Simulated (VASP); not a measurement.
Crystal: Cu.

```xyz
1
Lattice="0.0000 1.8075 1.8075 1.8075 0.0000 1.8075 1.8075 1.8075 0.0000" Properties=species:S:1:pos:R:3 pbc="T T T"
Cu    0.0000    0.0000    0.0000
```

```yaml
Program: VASP 6.6.1
Task: relaxation of cell and atoms
Functional: LDA
Potentials_or_basis: VASP PAW LDA potentials, release 64 (Cu)
Cutoff: 600 eV
k_mesh: 21 × 21 × 21
Occupations: fermi-dirac, width 0.08 eV
Spin: no spin polarisation
```

At the start: pressure -11.7 GPa; volume 11.81 Å³/atom.

How do energy, volume and symmetry change on relaxing?

Over 3 steps the energy falls by 34.6 meV/atom and the volume is 10.94 Å³/atom (-7.4 %); space group Fm-3m (No. 225, to 0.1 Å) before and after.

The path:
```
step  energy change (eV)  largest force (eV/Å)  pressure (GPa)  volume (Å³)
   1              0.0000                0.0000          -11.70        11.81
   2             -0.0177                0.0000           10.56        10.40
   3             -0.0346                0.0000           -0.05        10.94
```

Final structure:
```xyz
1
Lattice="0.0000 1.7619 1.7619 1.7619 0.0000 1.7619 1.7619 1.7619 0.0000" Properties=species:S:1:pos:R:3 pbc="T T T"
Cu    0.0000    0.0000    0.0000
```

Timing: the LDA cell relaxation behind this needed 62 s on one MPI rank of Intel Xeon 8481C. Launch command: `mpirun -np 1 vasp_std > vasp.out`. The host was shared with other jobs, which can slow a run.
